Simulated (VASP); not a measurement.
A run of VASP 6.6.1 is set up as follows.

POSCAR

```
K2S
1.0
    0.0000000000      3.7027186978      3.7027186978
    3.7027186978      0.0000000000      3.7027186978
    3.7027186978      3.7027186978      0.0000000000
K S
2 1
Direct
    0.2500000000      0.2500000000      0.2500000000
    0.7500000000      0.7500000000      0.7500000000
    0.0000000000      0.0000000000      0.0000000000
```

The input INCAR.step1:

```
SYSTEM = K2S
PREC = Accurate
ENCUT = 400
EDIFF = 1E-5
ISMEAR = 0
SIGMA = 0.01
LREAL = .False.
LASPH = .True.
NELM = 120
ALGO = Normal
ISIF = 2
LWAVE = .True.
NBANDS = 19
GGA = PE
GGA_COMPAT = .False.
```

INCAR.step2

```
SYSTEM = K2S
PREC = Accurate
ENCUT = 400
EDIFF = 1E-6
ISMEAR = 0
SIGMA = 0.01
LREAL = .False.
LASPH = .True.
NELM = 120
ALGO = Normal
ISIF = 2
LWAVE = .False.
LCHARG = .True.
GGA = PE
LHFCALC = .True.
AEXX = 0.75
HFSCREEN = 0.5
PRECFOCK = Normal
LELF = .True.
LVHAR = .True.
NBANDS = 19
ISTART = 1
GGA_COMPAT = .False.
```

Contents of KPOINTS:

```
Automatic mesh
0
Gamma
  4 4 4
  0 0 0
```

Potentials or basis: VASP PAW PBE potentials, release 64 (K_sv, S).

Launch:

```bash
$ cat potpaw_PBE.64/K_sv/POTCAR potpaw_PBE.64/S/POTCAR > POTCAR
$ cp INCAR.step1 INCAR
$ mpirun -np 1 vasp_std > vasp.out
$ cp INCAR.step2 INCAR
$ mpirun -np 1 vasp_std > vasp.out
```

**Question.** What does it give for the band gap on the k mesh?

**Answer.** 3.71 eV (least direct gap 3.88 eV).

**Question.** Estimate the pressure.

**Answer.** -0.2 GPa.

Caveat: the PAW data sets were made with another functional, which shifts forces and pressure a little. A k mesh can miss the band edges.

Run time: a run of the VASP calculation behind this (3 atoms in its input) took 26 min on one MPI rank of Intel Xeon Platinum 8375C (Ice Lake). The host was shared, so the time is rough.
